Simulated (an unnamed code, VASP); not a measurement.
**Two plane-wave programs on MnSe**

INCAR

```
ALGO = Normal
EDIFF = 1E-6
ENCUT = 520
GGA = CA
ISIF = 2
ISMEAR = 0
ISPIN = 2
LASPH = T
LCHARG = T
LELF = T
LMAXMIX = 4
LORBIT = 11
LREAL = F
LVHAR = T
LWAVE = F
MAGMOM = 0.5 0
NBANDS = 20
NELM = 150
PREC = Accurate
SIGMA = 0.05
```

Contents of KPOINTS:

```
k-points
0
Gamma
  10 10 10
```

Contents of POSCAR:

```
MnSe
1.0
    0.0000000000      2.9099991734      2.9099991734
    2.9099991734      0.0000000000      2.9099991734
    2.9099991734      2.9099991734      0.0000000000
Mn Se
1 1
Direct
    0.0000000000      0.0000000000      0.0000000000
    0.7500000000      0.7500000000      0.7500000000
```

Input for the unnamed code:

```yaml
crystal:
  lattice:
    - [0.0, 2.9099991734, 2.9099991734]
    - [2.9099991734, 0.0, 2.9099991734]
    - [2.9099991734, 2.9099991734, 0.0]
  atoms:
    - { symbol: Mn, position: [0.0, 0.0, 0.0], spin: 0.5 }
    - { symbol: Se, position: [0.75, 0.75, 0.75] }
basis:
  ecutwfc: 420
  ecutrho_ratio: 4
kpoints:
  mp_grid: { grid: [10, 10, 10] }
hamiltonian:
  xc: lda
scf:
  occupations: { method: gaussian, width: 0.05 }
output:
  forces: true
  stress: true
  eigenvalues: true
  populations: true
magnetization:
  spin_polarized: true
```

Alike in both runs: task single point; functional LDA; k mesh 10 × 10 × 10; occupations gaussian, width 0.05 eV; collinear spin.

```csv
,VASP,unnamed code
version,VASP 6.6.1,unnamed code
potentials or method,"VASP PAW LDA potentials, release 64 (Mn_pv, Se)","scalar-relativistic, plane waves, PAW"
plane-wave cutoff (eV),520,420
valence electrons in the cell,19,31
```

|  | VASP | unnamed code | unnamed code less VASP |
| --- | --- | --- | --- |
| gap on the k mesh at the Fermi level (eV) | none | none | - |
| pressure (GPa) | -20.1 | -3.1 | +16.93 |
| net moment per atom (μB) | 0.00 | 2.40 | +2.398 |
| size of the moment on the site where the two differ most (μB) | 0.00 | 4.11 | +4.111 |

The net moments are unlike, so the other rows may belong to different states. LDA's correlation is that of Perdew and Zunger in VASP and of Perdew and Wang (1992) in the unnamed code. Site moments also hang on the region over which each program counts them. A gap of «none» marks a metal or a gap that the smearing closes. VASP's potentials hold 19 valence electrons a cell and the unnamed code's 31, so a difference there can come from the potentials and not from the codes.

Cost of the runs:

- unnamed code: 4.2 s of wall time on 4 threads of an Intel Xeon Platinum 8259CL (Skylake/Cascade Lake), started by `dft run input.yaml --threads 4 --pin off --max-ram 9216MiB --backend cpu --events-out ev --progress --plain --runs-dir out`.

Each time is that of a single run on a shared host, so it is rough. A run may also have computed things that aren't shown. The unnamed code was a development build. These times show the scale of the cost.
